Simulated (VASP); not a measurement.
# Te2W: single point with PBEsol+D3(BJ)

The system is Te2W, a slab with vacuum.

```xyz
3
Lattice="3.4500 0.0000 0.0000 -1.7250 2.9878 0.0000 0.0000 0.0000 24.7000" Properties=species:S:1:pos:R:3 pbc="T T T"
Te    1.7250    0.9959    7.6822
Te    1.7250    0.9959   11.3338
W     0.0000    1.9919    9.5059
```

```yaml
Program: VASP 6.6.1
Task: single point
Functional: PBEsol
Dispersion: D3(BJ)
Potentials_or_basis: VASP PAW PBE potentials, release 64 (Te, W_sv)
Cutoff: 400 eV
k_mesh: 12 × 12 × 1
Occupations: gaussian, width 0.04 eV
Spin: no spin polarisation
Dipole_correction: yes
Further_INCAR_settings: ALGO = Normal; EDIFF = 1e-06; NBANDS = 20; NELMDL = -8
```

The largest force is 0.053 eV/Å. The band gap on the k mesh is 1.32 eV (least direct gap 1.36 eV). The dispersion energy per atom is -0.361 eV.

Forces on the atoms (eV/Å):
```
Te   0.000  0.000 -0.038
Te   0.000  0.000 -0.016
W    0.000  0.000  0.053
```

Levels at points of the mesh, in eV from the valence-band top:
```tsv
k point	band 10	band 11	band 12	band 13	band 14	band 15	band 16	band 17
(0.00, 0.00, 0.00)	-1.71	-0.76	-0.75	-0.75	3.43	3.43	3.72	3.72
(0.50, 0.00, 0.00)	-2.43	-1.96	-1.06	-0.28	2.03	2.18	3.13	3.51
```

Wall time 100 s on 1 thread of AMD EPYC 7R43 64-Core Processor (Zen 3), on a shared host, peak memory 0.28 GiB.

Caveat: the PAW data sets were made with another functional, which shifts forces and pressure a little; spin-orbit coupling is left out, which moves the levels of the heavy elements.
